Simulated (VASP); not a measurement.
Write the native input for VASP 6.6.1 that does the following.

```yaml
Task: relaxation of cell and atoms
Functional: PBE
Potentials_or_basis: VASP PAW PBE potentials, release 64 (Mg, Ga_d, O)
Cutoff: 600 eV
k_mesh: 3 × 3 × 3
Occupations: gaussian, width 0.15 eV
Spin: no spin polarisation
Dipole_correction: no
Further_INCAR_settings: ALGO = Normal; EDIFF = 1e-07; IBRION = 2; EDIFFG = -0.08; NSW = 36; ISIF = 3
```

The structure of Mg2Ga2O3 lies in POSCAR:

```
Mg2Ga2O3
1.0
    5.0112897200      0.0000000000      0.0000000000
   -2.5056448600      4.3399042000      0.0000000000
    0.0000000000      0.0000000000      5.0137296000
Mg Ga O
2 2 3
Direct
    0.0000000000      0.0000000000      0.5000000000
    0.0000000000      0.0000000000      0.0000000000
    0.3333333300      0.6666666700      0.0000000000
    0.6666666700      0.3333333300      0.0000000000
    0.5000000000      0.0000000000      0.0000000000
    0.0000000000      0.5000000000      0.0000000000
    0.5000000000      0.5000000000      0.0000000000
```

The cell was generated, and may not be a known phase.

The input as run:

INCAR

```
SYSTEM = Mg2Ga2O3
PREC = Accurate
ENCUT = 600
EDIFF = 1E-7
ISMEAR = 0
SIGMA = 0.15
LREAL = .False.
LASPH = .True.
NELM = 120
ALGO = Normal
ISIF = 3
LWAVE = .False.
LCHARG = .False.
GGA = PE
IBRION = 2
NSW = 36
EDIFFG = -0.08
GGA_COMPAT = .False.
NELMIN = 4
```

KPOINTS

```
regular mesh
0
Gamma
  3 3 3
  0 0 0
```

Potentials or basis: VASP PAW PBE potentials, release 64 (Mg, Ga_d, O).

Launch:

```console
$ cat potpaw_PBE.64/Mg/POTCAR potpaw_PBE.64/Ga_d/POTCAR potpaw_PBE.64/O/POTCAR > POTCAR
$ mpirun -np 1 vasp_std > vasp.out
```

Results of the run:

```yaml
Relaxed_volume: 27.22 Å³/atom
Relaxed_cell: a = 6.191 Å, b = 6.191 Å, c = 5.739 Å, α = 90.00°, β = 90.00°, γ = 120.00°
Space_group_after_relaxing_to_0.1_Å: P6/mmm (No. 191)
Energy_gained_by_relaxing: 2497.1 meV/atom
Ionic_steps: 12
Pressure_after_relaxing: 0.0 GPa
Band_gap_on_the_k_mesh: zero (bands 24 and 25 overlap by 0.34 eV)
```

Caveat: the k points lie up to 0.39 Å⁻¹ apart in the final cell; the volume moved by over 15 % at a fixed basis, so the end points are rough.

Run time: 5.9 min on 1 thread of Intel(R) Xeon(R) Processor (Emerald Rapids) (shared host), peak memory 0.26 GiB.
